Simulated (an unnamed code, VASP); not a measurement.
**Two plane-wave programs on GeMo3Pt**

```xyz
10
Lattice="6.3010 0.0000 0.0000 -3.1505 5.4569 0.0000 0.0000 0.0000 4.9182" Properties=species:S:1:pos:R:3 pbc="T T T"
Ge    0.0000    0.0000    0.0000
Ge    0.0000    0.0000    2.4591
Mo    0.0000    2.2197    1.2296
Mo    4.3787    1.1098    3.6887
Mo    1.2282    4.3470    1.2296
Mo    3.1505    3.2372    3.6887
Mo   -1.2282    4.3470    1.2296
Mo    1.9223    1.1098    3.6887
Pt    0.0000    3.6379    3.6887
Pt    3.1505    1.8190    1.2296
```

Alike in both runs: functional PBE; k mesh 6 × 6 × 6; occupations gaussian, width 0.1 eV; no spin polarisation.

The unnamed code relaxed the structure, and its values are those at the end. VASP's run is a single point on that final structure, the one shown.

|  | VASP | unnamed code |
| --- | --- | --- |
| version | VASP 6.6.1 | unnamed code |
| potentials or method | VASP PAW PBE potentials, release 64 (Ge_d, Mo_sv, Pt) | scalar-relativistic, plane waves, PAW |
| plane-wave cutoff (eV) | 500 | 420 |
| valence electrons in the cell | 132 | 148 |

The unnamed code gave:

```
gap on the k mesh at the Fermi level (eV) : none
pressure (GPa)                            : 0.0
rms of the force components (eV/Å)        : 0.000
```

Problem. What did VASP give for the same quantities?

Solution. gap on the k mesh at the Fermi level (eV): none; pressure (GPa): 0.4; rms of the force components (eV/Å): 0.018.

A gap of «none» marks a metal or a gap that the smearing closes. VASP's potentials hold 132 valence electrons a cell and the unnamed code's 148, so a difference there can come from the potentials and not from the codes.

Spin-orbit coupling is off throughout.

Time and hardware:

- unnamed code: 37 s of wall time on 3 threads of an Intel Xeon at 2.7 GHz, started by `dft run input.yaml --threads 3 --pin off --max-ram 7680MiB --backend cpu --events-out ev --progress --plain --runs-dir out`.

Each run was timed once on a shared host, so it is rough. The unnamed code's time covers its whole relaxation, of 3 steps. The unnamed code was a development build.
